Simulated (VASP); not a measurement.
TaAs, 24 atoms in the cell. The cell holds a disordered packing, 24 atoms: a = 8.036 Å, b = 7.642 Å, c = 7.753 Å, α = 95.85°, β = 87.34°, γ = 88.26°. 

```yaml
Program: VASP 6.6.1
Task: single point
Functional: PBE
Potentials_or_basis: VASP PAW PBE potentials, release 64 (Ta_pv, As)
Cutoff: 400 eV
k_mesh: 1 × 1 × 1, shifted
Occupations: fermi-dirac, width 0.1491 eV
Spin: no spin polarisation
Dipole_correction: no
Further_INCAR_settings: ALGO = Normal; EDIFF = 1e-06; NBANDS = 114; ISYM = 0
```

Potentials or basis: VASP PAW PBE potentials, release 64 (Ta_pv, As).

Command:

```sh
$ cat potpaw_PBE.64/Ta_pv/POTCAR potpaw_PBE.64/As/POTCAR > POTCAR
$ mpirun -np 1 vasp_std > vasp.out
```

Hardware: 1 thread of Intel Xeon 8481C, on a shared host.

**Question.** How long does it take, and how much memory?

**Answer.** It took 2.8 min on 1 thread of Intel Xeon 8481C, on a shared host, peak memory 0.34 GiB. Counts: scf iterations 20, k points 1.
